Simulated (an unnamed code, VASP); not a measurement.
PbS in VASP and in the unnamed code

File INCAR:

```
SYSTEM = PbS
AGGAC = 0.0
ALDAC = 0.0
ALGO = Normal
EDIFF = 1E-7
EDIFFG = -0.01
ENCUT = 600
GGA = PE
IBRION = 2
ISIF = 3
ISMEAR = -1
LASPH = .TRUE.
LCHARG = .FALSE.
LREAL = .FALSE.
LWAVE = .FALSE.
NELM = 100
NSW = 60
PREC = Accurate
SIGMA = 0.05
```

The input KPOINTS:

```
k-points
0
G
  8 8 8
  0 0 0
```

Contents of POSCAR:

```
PbS
1.0
    0.0000000000      2.9657500000      2.9657500000
    2.9657500000      0.0000000000      2.9657500000
    2.9657500000      2.9657500000      0.0000000000
Pb S
1 1
Direct
    0.0000000000      0.0000000000      0.0000000000
    0.5000000000      0.5000000000      0.5000000000
```

The input input.yaml:

```yaml
crystal:
  lattice:
    - [0.0, 2.96575, 2.96575]
    - [2.96575, 0.0, 2.96575]
    - [2.96575, 2.96575, 0.0]
  atoms:
    - { symbol: Pb, position: [0.0, 0.0, 0.0] }
    - { symbol: S, position: [0.5, 0.5, 0.5] }
hamiltonian:
  xc: { exchange: pbe, correlation: none }
  pseudopotentials: { kind: paw }
kpoints:
  mp_grid: { grid: [8, 8, 8] }
scf:
  occupations: { method: fermi_dirac, width: 0.05 }
output:
  forces: true
  stress: true
relax:
  f_tol: 0.01
  max_steps: 40
  cell: { stress_tol: 0.05 }
```

Alike in both runs: task relaxation of cell and atoms; functional PBE exchange alone; k mesh 8 × 8 × 8; occupations fermi-dirac, width 0.05 eV; no spin polarisation.

|  | VASP | unnamed code |
| --- | --- | --- |
| version | VASP 6.6.1 | unnamed code |
| potentials or method | VASP PAW PBE potentials, release 64 (Pb_d, S) | unnamed-code PAW |
| plane-wave cutoff (eV) | 600 | 420 |
| valence electrons in the cell | 20 | 20 |

The unnamed code gave:

```
relaxed volume (Å³/atom)                                     : 32.27
relaxed cell length with the largest relative difference (Å) : 4.503
```

Task: Which values does VASP return?

Result: Relaxed volume (Å³/atom): 32.26; relaxed cell length with the largest relative difference (Å): 4.502.

VASP's potentials were made for PBE, not for PBE exchange alone.

Neither program's run includes spin-orbit coupling. Noted on VASP's run: the volume moved by over 15 %. Noted on the unnamed code's run: the volume moved by over 15 %; the plane-wave basis is chosen anew once the cell has moved, so the energies of steps on either side of that aren't comparable.

Run times:

- unnamed code: 2.8 s of wall time on 2 threads of an Arm Neoverse V2, started by `dft run input.yaml --threads 2 --pin off --max-ram 5120MiB --backend cpu --events-out ev --progress --plain --runs-dir out`.

Each run was timed once on a shared host, so it is rough. The unnamed code's time covers its whole relaxation, of 5 steps. The unnamed code was a development build. These times show the scale of the cost.
